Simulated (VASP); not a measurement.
# Pr2B (I4/mmm) in VASP: single point with PBE

Aim: the single point of Pr2B with PBE.

Everything below comes from runs of VASP 6.6.1. Logs are shortened: lines on timing, memory, paths and dates and some standing lists are left out, and cuts for length are marked.

### Step 1. The cell of the first run

Symmetry: I4/mmm, No. 139, tetragonal system. The conventional cell has a = 4.735 Å, b = 4.735 Å, c = 6.665 Å, α = 90.00°, β = 90.00°, γ = 90.00°. Pr (site symmetry -4m2) has 4 B at 2.90 Å and 6 Pr at 3.33 to 3.35 Å within 3.8 Å. B (site symmetry 4/mmm) has 8 Pr at 2.90 Å within 3.8 Å.

The cell was built from a structure type or drawn by symmetry, and may not be a known phase.

### Step 2. Single point, PBE

Input file INCAR:

```
  ALGO = Normal
  EDIFF = 1E-6
  ENCUT = 500
  GGA = PE
  GGA_COMPAT = False
  ISIF = 2
  ISMEAR = 0
  LASPH = True
  LCHARG = True
  LELF = True
  LMAXMIX = 6
  LREAL = False
  LVHAR = True
  LWAVE = False
  NBANDS = 20
  NELM = 200
  PREC = Accurate
  SIGMA = 0.2
```

Input file KPOINTS:

```
k-points
0
Gamma
  6 6 6
```

Input file POSCAR:

```
Pr2B
1.0
   -2.3675758742      2.3675758742      3.3325013700
    2.3675758742     -2.3675758742      3.3325013700
    2.3675758742      2.3675758742     -3.3325013700
Pr B
2 1
Direct
    0.7500000000      0.2500000000      0.5000000000
    0.2500000000      0.7500000000      0.5000000000
    0.0000000000      0.0000000000      0.0000000000
```

Potentials or basis: VASP PAW PBE potentials, release 64 (Pr_3, B), 4f in core.

On the command line:

```console
> cat potpaw_PBE.64/Pr_3/POTCAR potpaw_PBE.64/B/POTCAR > POTCAR
> mpirun -np 1 vasp_std > vasp.out
```

OUTCAR:

```text
EDIFF = 1E-6
   ENCUT = 500
   GGA = PE
   ISIF = 2
   ISMEAR = 0
   LASPH = True
   LREAL = False
   NELM = 200
   PREC = Accurate

 ion  position               nearest neighbor table
   1  0.750  0.250  0.500-   3 2.90   3 2.90   3 2.90   3 2.90   2 3.33   2 3.33   2 3.35   2 3.35
                             2 3.35   2 3.35
   2  0.250  0.750  0.500-   3 2.90   3 2.90   3 2.90   3 2.90   1 3.33   1 3.33   1 3.35   1 3.35
                             1 3.35   1 3.35
   3  0.000  0.000  0.000-   1 2.90   2 2.90   1 2.90   2 2.90   1 2.90   2 2.90   1 2.90   2 2.90

  LATTYP: Found a body centered tetragonal cell.
 ALAT       =     4.7351517484
 C/A-ratio  =     1.4075584256

  Lattice vectors:

 A1 = (  -2.3675758742,   2.3675758742,   3.3325013700)
 A2 = (   2.3675758742,  -2.3675758742,   3.3325013700)
 A3 = (   2.3675758742,   2.3675758742,  -3.3325013700)

Analysis of symmetry for initial positions (statically):
=====================================================================
 Subroutine PRICEL returns:
 Original cell was already a primitive cell.

 Routine SETGRP: Setting up the symmetry group for a
 body centered tetragonal supercell.

 Subroutine GETGRP returns: Found 16 space group operations
 (whereof 16 operations were pure point group operations)
 out of a pool of 16 trial point group operations.

The static configuration has the point symmetry D_4h.

Analysis of symmetry for dynamics (positions and initial velocities):
=====================================================================
 Subroutine PRICEL returns:
 Original cell was already a primitive cell.

 Routine SETGRP: Setting up the symmetry group for a
 body centered tetragonal supercell.

 Subroutine GETGRP returns: Found 16 space group operations
 (whereof 16 operations were pure point group operations)
 out of a pool of 16 trial point group operations.

The dynamic configuration has the point symmetry D_4h.

 Subroutine INISYM returns: Found 16 space group operations
 (whereof 16 operations are pure point group operations),
 and found     1 'primitive' translations

----------------------------------------------------------------------------------------

                                     Primitive cell

  volume of cell :      74.7202

  direct lattice vectors                    reciprocal lattice vectors
    -2.367575874  2.367575874  3.332501370     0.000000000  0.211186474  0.150037448
     2.367575874 -2.367575874  3.332501370     0.211186474  0.000000000  0.150037448
     2.367575874  2.367575874 -3.332501370     0.211186474  0.211186474  0.000000000

  length of vectors
     4.724023330  4.724023330  4.724023330     0.259057836  0.259057836  0.298662775

  position of ions in fractional coordinates (direct lattice)
     0.750000000  0.250000000  0.500000000
     0.250000000  0.750000000  0.500000000
     0.000000000  0.000000000  0.000000000

  ion indices of the primitive-cell ions
   primitive index   ion index
                 1           1
                 2           2
                 3           3

----------------------------------------------------------------------------------------

 KPOINTS: k-points

Automatic generation of k-mesh.
 Grid dimensions read from file:
 generate k-points for:    6    6    6

 Generating k-lattice:

  Cartesian coordinates                     Fractional coordinates (reciprocal lattice)
     0.000000000  0.035197746  0.025006241     0.166666667  0.000000000  0.000000000
     0.035197746  0.000000000  0.025006241     0.000000000  0.166666667  0.000000000
     0.035197746  0.035197746  0.000000000     0.000000000  0.000000000  0.166666667

  Length of vectors
     0.043176306  0.043176306  0.049777129

  Shift w.r.t. Gamma in fractional coordinates (k-lattice)
     0.000000000  0.000000000  0.000000000

 Subroutine IBZKPT returns following result:
 ===========================================

 Found     30 irreducible k-points:

 Following reciprocal coordinates:
            Coordinates               Weight
  0.000000  0.000000  0.000000      1.000000
  0.166667  0.000000  0.000000      8.000000
  0.333333  0.000000 -0.000000      8.000000
  0.500000  0.000000  0.000000      4.000000
  0.166667  0.166667  0.000000      8.000000
  0.333333  0.166667 -0.000000     16.000000
[... 16 lines left out ...]
 -0.333333 -0.333333  0.166667      8.000000
 -0.166667 -0.333333  0.166667      8.000000
 [... further k-points ...]
   k-points           NKPTS =     30   k-points in BZ     NKDIM =     30   number of bands    NBANDS=     20
   number of dos      NEDOS =    301   number of ions     NIONS =      3
   total plane-waves  NPLWV =  46656
   dimension x,y,z NGX =    36 NGY =   36 NGZ =   36
   dimension x,y,z NGXF=    72 NGYF=   72 NGZF=   72
   ions per type =               2   1
   NGX,Y,Z   is equivalent  to a cutoff of  12.67, 12.67, 12.67 a.u.
   NGXF,Y,Z  is equivalent  to a cutoff of  25.34, 25.34, 25.34 a.u.
 SYSTEM =  unknown system
   PREC   = accura    normal or accurate (medium, high low for compatibility)
   ISTART =      0    job   : 0-new  1-cont  2-samecut
   ICHARG =      2    charge: 1-file 2-atom 10-const
   ISPIN  =      1    spin polarized calculation?
   LNONCOLLINEAR =      F non collinear calculations
   LSORBIT =      F    spin-orbit coupling
   LASPH  =      T    aspherical Exc in radial PAW
   ENCUT  =  500.0 eV  36.75 Ry    6.06 a.u.   8.61  8.61  8.61*2*pi/ulx,y,z
   NELM   =    200;   NELMIN=  2; NELMDL= -5     # of ELM steps
   EDIFF  = 0.1E-05   stopping-criterion for ELM
   LREAL  =      F    real-space projection
   EDIFFG = 0.1E-04   stopping-criterion for IOM
   NSW    =      0    number of steps for IOM
   IBRION =     -1    ionic relax: 0-MD 1-quasi-New 2-CG
   NFREE  =      0    steps in history (QN), initial steepest desc. (CG)
   ISIF   =      2    stress and relaxation
   ISYM   =      2    0-nonsym 1-usesym 2-fastsym
   POTIM  = 0.5000    time-step for ionic-motion
   TEBEG  =    0.0;   TEEND  =   0.0 temperature during run
   PSTRESS=    0.0 pullay stress
   NELECT =      25.0000    total number of electrons
   NUPDOWN=      -1.0000    fix difference up-down
   EMIN   =  10.00;   EMAX   =-10.00  energy-range for DOS
   EFERMI =   0.00;   METHOD = LEGACY
   ISMEAR =     0;   SIGMA  =   0.20  broadening in eV -4-tet -1-fermi 0-gaus
   EFERMI_NEDOS =   21; number of points for ismear=-14 and -15
   IALGO  =     38    algorithm
   IMIX   =      4    mixing-type and parameters
     AMIX     =   0.40;   BMIX     =  1.00
     AMIX_MAG =   1.60;   BMIX_MAG =  1.00
  volume/ion in A,a.u.               =      24.91       168.08
  Fermi-wavevector in a.u.,A,eV,Ry     =   1.136516  2.147703 17.574210  1.291668
  Thomas-Fermi vector in A             =   2.273221
   LORBIT       =      0    0 simple, 1 ext, 2 COOP (PROOUT), +10 PAW based schemes
   GGA     = PE    functional components
   LHFCALC =     F    Hartree Fock is set to
   AEXX    =    0.0000 exact exchange contribution
   IVDW    =     0    specifies the selected vdW correction
   LEPSILON=     F    determine dielectric tensor
   LRPA    =     F    only Hartree local field effects (RPA)
 non-spin polarized calculation
 Gauss-broadening in eV      SIGMA  =   0.20
  energy-cutoff  :      500.00
  volume of cell :       74.72
 maximum number of plane-waves:      1916
 NGX is ok and might be reduce to    36
   NGX = 17   NGY = 17   NGZ = 17

 number of electron      25.0000000 magnetization

 Free energy of the ion-electron system (eV)
  ---------------------------------------------------
  ext. energy  EPLUGINS =         0.00000000
  ---------------------------------------------------
  free energy    TOTEN  =       -15.55163082 eV

  energy without entropy =      -15.48099243  energy(sigma->0) =      -15.51631162

 E-fermi :   3.7883     XC(G=0): -10.0644

 val. band max:        3.7427247917   @ k =  -0.3333   0.5000   0.3333
 cond. band min:       3.8119720582   @ k =  -0.3333   0.3333   0.1667
 fundamental gap:      0.0692472666
 Fermi energy:         3.7882909727

 k-point     1 :       0.0000    0.0000    0.0000
  band No.  band energies     occupation
      1     -32.4179      2.00000
      2     -31.9828      2.00000
      3     -14.7246      2.00000
      4     -14.6898      2.00000
      5     -14.6898      2.00000
      6     -13.7234      2.00000
[... 12 lines left out ...]
     19       9.8300      0.00000
     20       9.8634      0.00000

 k-point     2 :       0.1667    0.0000    0.0000
  band No.  band energies     occupation
      1     -32.3884      2.00000
      2     -32.0115      2.00000
      3     -14.6782      2.00000
      4     -14.6475      2.00000
      5     -14.6383      2.00000
      6     -13.8282      2.00000
[... 12 lines left out ...]
     19      10.3999      0.00000
     20      10.4135      0.00000

 k-point     3 :       0.3333    0.0000   -0.0000
  band No.  band energies     occupation
      1     -32.3080      2.00000
      2     -32.0903      2.00000
      3     -14.5570      2.00000
      4     -14.5018      2.00000
      5     -14.4895      2.00000
      6     -14.0831      2.00000
[... 12 lines left out ...]
     19       8.2547      0.00000
     20       8.2750      0.00000

 k-point     4 :       0.5000    0.0000    0.0000
  band No.  band energies     occupation
      1     -32.1988      2.00000
      2     -32.1988      2.00000
      3     -14.3776      2.00000
      4     -14.3307      2.00000
      5     -14.2789      2.00000
      6     -14.2742      2.00000
[... 429 lines left out ...]
 k-point    23 :      -0.3333   -0.3333    0.1667
  band No.  band energies     occupation
      1     -32.2666      2.00000
      2     -32.1278      2.00000
      3     -14.9246      2.00000
      4     -14.7988      2.00000
      5     -14.5593      2.00000
      6     -13.9835      2.00000
[... 12 lines left out ...]
     19       8.8638      0.00000
     20       9.0270      0.00000

 k-point    24 :      -0.1667   -0.3333    0.1667
  band No.  band energies     occupation
      1     -32.3221      2.00000
      2     -32.0751      2.00000
      3     -14.7498      2.00000
      4     -14.7359      2.00000
      5     -14.4731      2.00000
      6     -14.1358      2.00000
[... 12 lines left out ...]
     19       8.7928      0.00000
     20       9.5554      0.00000

 [... further k-points ...]

------------------------ aborting loop because EDIFF is reached ----------------------------------------

  FORCE on cell =-STRESS in cart. coord.  units (eV):
  Direction    XX          YY          ZZ          XY          YZ          ZX
  --------------------------------------------------------------------------------------
  -------------------------------------------------------------------------------------
  Total       -0.0017675     -0.0017675      0.1836688      0.0000000      0.0000000      0.0000000
  in kB       -0.0378987     -0.0378987      3.9382907      0.0000000      0.0000000      0.0000000
  external PRESSURE =       1.2874977 kB  Pullay stress =       0.0000000 kB

 VOLUME and BASIS-vectors are now :
 -----------------------------------------------------------------------------
  energy-cutoff  :      500.00
  volume of cell :       74.72
      direct lattice vectors                 reciprocal lattice vectors
    -2.367575874  2.367575874  3.332501370     0.000000000  0.211186474  0.150037448
     2.367575874 -2.367575874  3.332501370     0.211186474  0.000000000  0.150037448
     2.367575874  2.367575874 -3.332501370     0.211186474  0.211186474  0.000000000

 POSITION                                       TOTAL-FORCE (eV/Angst)
 -----------------------------------------------------------------------------------
      0.00000      2.36758      1.66625         0.000000     -0.000000      0.000000
      2.36758      0.00000      1.66625         0.000000      0.000000     -0.000000
      0.00000      0.00000      0.00000        -0.000000     -0.000000      0.000000
 -----------------------------------------------------------------------------------
    total drift:                               -0.000000     -0.000000     -0.000000

  FREE ENERGIE OF THE ION-ELECTRON SYSTEM (eV)
  ---------------------------------------------------
  free  energy   TOTEN  =       -15.5516308174 eV

  energy  without entropy=      -15.4809924291  energy(sigma->0) =      -15.51631162
```

Run time: 17 s. Hardware: 1 thread of Intel Xeon 6975P-C (Granite Rapids), shared host; peak memory 0.22 GiB.

Results:

```
Free energy            : -15.5516 eV
Pressure               : 0.1 GPa
Band gap on the k mesh : zero (an odd number of electrons rules out a gap without spin polarisation)
```

Caveat: spin-orbit coupling is left out, which moves the levels of the heavy elements; the 4f electrons are frozen in the core, so they carry no moment and show no levels. Spin polarisation is off, so any magnetic state and its effect on volume and gap are missing.
